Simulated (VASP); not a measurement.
## WSeS (m.b): single point with PBEsol+D3(BJ)

The system is WSeS (m.b), a slab with vacuum.

```
S W Se
1.0
     3.15259    0.00000    0.00000
    -1.57630    2.73022    0.00000
     0.00000    0.00000   24.54000
S W Se
1 1 1
Direct
  0.00000 0.00000 0.55404
  0.33333 0.66667 0.61700
  0.00000 0.00000 0.68726
```

```yaml
Program: VASP 6.6.1
Task: single point
Functional: PBEsol
Dispersion: D3(BJ)
Potentials_or_basis: VASP PAW PBE potentials, release 64 (S, W_sv, Se)
Cutoff: 400 eV
k_mesh: 12 × 12 × 1
Occupations: gaussian, width 0.04 eV
Spin: no spin polarisation
```

| Property | Result |
| --- | --- |
| Largest force | 0.137 eV/Å |
| Band gap on the k mesh | 1.75 eV, indirect (least direct gap 2.07 eV) |
| Dispersion energy per atom | -0.277 eV |

Forces in eV/Å, atoms in the order of the input:
```
S    0.000  0.000 -0.137
W    0.000  0.000  0.060
Se   0.000  0.000  0.076
```

Levels at points of the mesh, in eV from the valence-band top:
| k point | band 9 | band 10 | band 11 | band 12 | band 13 | band 14 | band 15 | band 16 | band 17 | band 18 |
| --- | --- | --- | --- | --- | --- | --- | --- | --- | --- | --- |
| (0.00, 0.00, 0.00) | -2.60 | -2.51 | -1.07 | -1.07 | -0.33 | 3.19 | 3.19 | 3.47 | 3.47 | 4.55 |
| (0.50, 0.00, 0.00) | -4.43 | -3.20 | -2.32 | -0.99 | -0.78 | 3.05 | 3.15 | 4.01 | 4.83 | 5.11 |

It took 45 s on 1 thread of Intel(R) Xeon(R) 6975P-C (Granite Rapids), on a shared host, peak memory 0.32 GiB.

Caveat: the PAW data sets were made with another functional, which shifts forces and pressure a little; spin-orbit coupling is left out, which moves the levels of the heavy elements.
